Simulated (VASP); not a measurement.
Crystal: Rb.

```xyz
2
Lattice="0.0000 4.8550 4.8550 4.8550 0.0000 4.8550 4.8550 4.8550 0.0000" Properties=species:S:1:pos:R:3 pbc="T T T"
Rb    0.0000    0.0000    0.0000
Rb    2.4275    2.4275    2.4275
```

This isn't the form of Rb at room conditions, which is bcc.

* Program: VASP 6.6.1
* Task: relaxation of cell and atoms
* Functional: PBEsol
* Potentials or basis: VASP PAW PBE potentials, release 64 (Rb_sv)
* Cutoff: 500 eV
* k mesh: 4 × 4 × 4
* Occupations: methfessel-paxton, width 0.1 eV
* Spin: no spin polarisation

At the start: pressure 0.1 GPa; volume 114.44 Å³/atom.

Problem. How do energy, volume and symmetry change on relaxing?

Solution. Over 5 steps the energy falls by 3.4 meV/atom and the volume is 124.59 Å³/atom (+8.9 %); space group Fd-3m (No. 227, to 0.1 Å) before and after.

The path:
```tsv
step	energy change (eV)	largest force (eV/Å)	pressure (GPa)	volume (Å³)
1	0.0000	0.0000	0.12	228.87
2	-0.0019	0.0000	0.10	231.68
3	-0.0057	0.0000	0.05	240.25
4	-0.0056	0.0000	-0.04	258.00
5	-0.0069	0.0000	0.00	249.19
```

Final structure:
```cif
data_structure
_symmetry_space_group_name_H-M 'P 1'
_symmetry_Int_Tables_number 1
_cell_length_a 7.0634
_cell_length_b 7.0634
_cell_length_c 7.0634
_cell_angle_alpha 60.000
_cell_angle_beta 60.000
_cell_angle_gamma 60.000
_cell_volume 249.19
loop_
_atom_site_label
_atom_site_type_symbol
_atom_site_fract_x
_atom_site_fract_y
_atom_site_fract_z
_atom_site_occupancy
Rb1 Rb 0.00000 0.00000 0.00000 1
Rb2 Rb 0.25000 0.25000 0.25000 1
```

Caveat: the PAW data sets were made with another functional, which shifts forces and pressure a little.

Cost: the PBEsol cell relaxation behind this (2 atoms in its input) took 3.1 min of wall time on one MPI rank of Intel Xeon (Emerald Rapids). The command was `mpirun -np 1 vasp_std > vasp.out`. The host was shared with other jobs, which can slow a run.
